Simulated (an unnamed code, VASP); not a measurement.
## TaN in VASP and in the unnamed code

```
CELL_PARAMETERS angstrom
5.19600 0.00000 0.00000
-2.59800 4.49987 0.00000
0.00000 0.00000 2.91100
ATOMIC_POSITIONS crystal
Ta 0.33333 0.66667 0.50000
Ta 0.66667 0.33333 0.50000
Ta 0.00000 0.00000 0.00000
N 0.39285 0.00000 0.00000
N 0.60715 0.60715 0.00000
N 0.00000 0.39285 0.00000
```

Alike in both runs: task single point; functional LDA; k mesh 4 × 4 × 6; occupations gaussian, width 0.05 eV; collinear spin; Hubbard terms Ta d U = 3.0 eV.

|  | VASP | unnamed code |
| --- | --- | --- |
| version | VASP 6.6.1 | unnamed code |
| potentials or method | VASP PAW LDA potentials, release 64 (Ta_sv_GW, N) | scalar-relativistic, plane waves, PAW |
| plane-wave cutoff (eV) | 700 | 420 |
| valence electrons in the cell | 54 | 54 |

```tsv
	VASP	unnamed code	unnamed code less VASP
gap on the k mesh at the Fermi level (eV)	none	none	-
pressure (GPa)	0.2	-7.3	-7.55
traceless stress, the component that is largest in VASP (GPa)	0.06	-0.91	-0.967
rms of the force components (eV/Å)	0.068	0.021	-0.0471
net moment per atom (μB)	0.00	0.00	0.000
```

LDA's correlation is that of Perdew and Zunger in VASP and of Perdew and Wang (1992) in the unnamed code. The programs project onto different local orbitals, so the same U acts differently, and such runs can settle in different states. Atom by atom the forces differ by 0.089 eV/Å (rms over components). A gap of «none» marks a metal or a gap that the smearing closes. The unnamed code's warnings: filled band counts differ across k points, seeded moment not kept.

Spin-orbit coupling is off throughout.

Cost of the runs:

|  | VASP | unnamed code |
| --- | --- | --- |
| wall time | not given | 10 s |
| run on | 1 core | 4 threads |
| processor | Intel Xeon Platinum 8259CL (Skylake/Cascade Lake) | Arm Neoverse V1 |
| launch command | `mpirun -np 1 vasp_std > vasp.out` | `dft run input.yaml --threads 4 --pin off --max-ram 6144MiB --backend cpu --events-out ev --progress --plain --runs-dir out` |

Each run was timed once on a host shared with other jobs, which can slow it. A time includes anything else that the run computed. The unnamed code was a development build.
